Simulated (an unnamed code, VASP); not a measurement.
# One calculation of BaZrO3, two programs

Contents of INCAR:

```
SYSTEM = BaZrO3
PREC = Accurate
ENCUT = 600
EDIFF = 1E-6
ISMEAR = 0
SIGMA = 0.02
LREAL = .FALSE.
LASPH = .TRUE.
NELM = 120
ALGO = Normal
ISIF = 2
LWAVE = .FALSE.
LCHARG = .FALSE.
GGA = PE
NBANDS = 28
GGA_COMPAT = .FALSE.
```

The input KPOINTS:

```
Automatic mesh
0
G
  6 6 6
  0 0 0
```

POSCAR

```
BaZrO3
1.0
    4.2000000000      0.0000000000      0.0000000000
    0.0000000000      4.2000000000      0.0000000000
    0.0000000000      0.0000000000      4.2000000000
Ba Zr O
1 1 3
Direct
    0.0000000000      0.0000000000      0.0000000000
    0.5000000000      0.5000000000      0.5000000000
    0.5000000000      0.5000000000      0.0000000000
    0.0000000000      0.5000000000      0.5000000000
    0.5000000000      0.0000000000      0.5000000000
```

Input for the unnamed code:

```yaml
crystal:
  lattice:
    - [4.2, 0.0, 0.0]
    - [0.0, 4.2, 0.0]
    - [0.0, 0.0, 4.2]
  atoms:
    - { symbol: Ba, position: [0.0, 0.0, 0.0] }
    - { symbol: Zr, position: [0.5, 0.5, 0.5] }
    - { symbol: O, position: [0.5, 0.5, 0.0] }
    - { symbol: O, position: [0.0, 0.5, 0.5] }
    - { symbol: O, position: [0.5, 0.0, 0.5] }
basis:
  ecutwfc: 420
kpoints:
  mp_grid: { grid: [6, 6, 6] }
hamiltonian:
  xc: pbe
  pseudopotentials: { kind: paw, paw: { folder: soft_1 } }
scf:
  occupations: { method: gaussian, width: 0.02 }
output:
  forces: true
  stress: true
  eigenvalues: true
```

Alike in both runs: task single point; functional PBE; k mesh 6 × 6 × 6; occupations gaussian, width 0.02 eV; no spin polarisation.

```csv
,VASP,unnamed code
version,VASP 6.6.1,unnamed code
potentials or method,"VASP PAW PBE potentials, release 64 (Ba_sv, Zr_sv, O)","scalar-relativistic, plane waves, PAW"
plane-wave cutoff (eV),600,420
valence electrons in the cell,40,40
```

|  | VASP | unnamed code | unnamed code less VASP |
| --- | --- | --- | --- |
| gap on the k mesh at the Fermi level (eV) | 3.18 | 3.23 | +0.056 |
| least direct gap on the mesh (eV) | 3.41 | 3.43 | +0.023 |
| pressure (GPa) | 3.9 | 3.0 | -0.86 |

Neither program's run includes spin-orbit coupling.

Cost of the runs:

|  | unnamed code | VASP |
| --- | --- | --- |
| wall time | 1.3 s | not given |
| run on | 2 threads | 1 core |
| processor | AMD EPYC 7R13 (Zen 3) | Intel Xeon 8259CL |
| launch command | `dft run input.yaml --threads 2 --pin off --max-ram 32768MiB --backend cpu --events-out ev --progress --plain --runs-dir out` | `mpirun -np 1 vasp_std > vasp.out` |

Each run was timed once on a host shared with other jobs, which can slow it. A run may also have computed things that aren't shown. The unnamed code was a development build.
